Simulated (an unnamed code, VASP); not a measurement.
## SrTiO3: VASP beside the unnamed code

```
CELL_PARAMETERS angstrom
3.93641 0.00000 0.00000
0.00000 3.93641 0.00000
0.00000 0.00000 3.93641
ATOMIC_POSITIONS crystal
Sr 0.97602 0.00000 0.00000
Ti 0.52927 0.50000 0.50000
O 0.01016 0.50000 0.50000
O 0.51681 0.00000 0.50000
O 0.51681 0.50000 0.00000
```

Change from the starting cell: mode 1 frozen in at +0.000 Å and mode 7 at -0.115 Å (largest displacements).

Alike in both runs: task single point; functional PBE; k mesh 8 × 8 × 8; occupations gaussian, width 0.05 eV; no spin polarisation.

|  | VASP | unnamed code |
| --- | --- | --- |
| version | VASP 6.6.1 | unnamed code |
| potentials or method | VASP PAW PBE potentials, release 64 (Sr_sv, Ti_sv, O) | scalar-relativistic, plane waves, PAW |
| plane-wave cutoff (eV) | 520 | 520 |
| valence electrons in the cell | 40 | 40 |

```csv
,VASP,unnamed code,unnamed code less VASP
gap on the k mesh at the Fermi level (eV),1.83,1.87,+0.034
least direct gap on the mesh (eV),2.22,2.24,+0.018
pressure (GPa),1.8,1.1,-0.68
"traceless stress, the component that is largest in VASP (GPa)",0.35,0.34,-0.016
rms of the force components (eV/Å),0.222,0.210,-0.0122
```

Atom by atom the forces differ by 0.016 eV/Å (rms over components). With one functional, cell and mesh, what is left measures potentials, basis and numerics.

Run times:

|  | VASP | unnamed code |
| --- | --- | --- |
| wall time | not given | 15 s |
| run on | 1 core | 2 threads |
| processor | Intel Xeon 6975P-C (Granite Rapids) | Arm Neoverse N1 |
| launch command | `mpirun -np 1 vasp_std > vasp.out` | `dft run input.yaml --threads 2 --pin off --max-ram 4096MiB --backend cpu --events-out ev --progress --plain --runs-dir out` |

Each time is that of a single run on a host shared with other jobs, which can slow it. A time includes anything else that the run computed. The unnamed code was a development build.
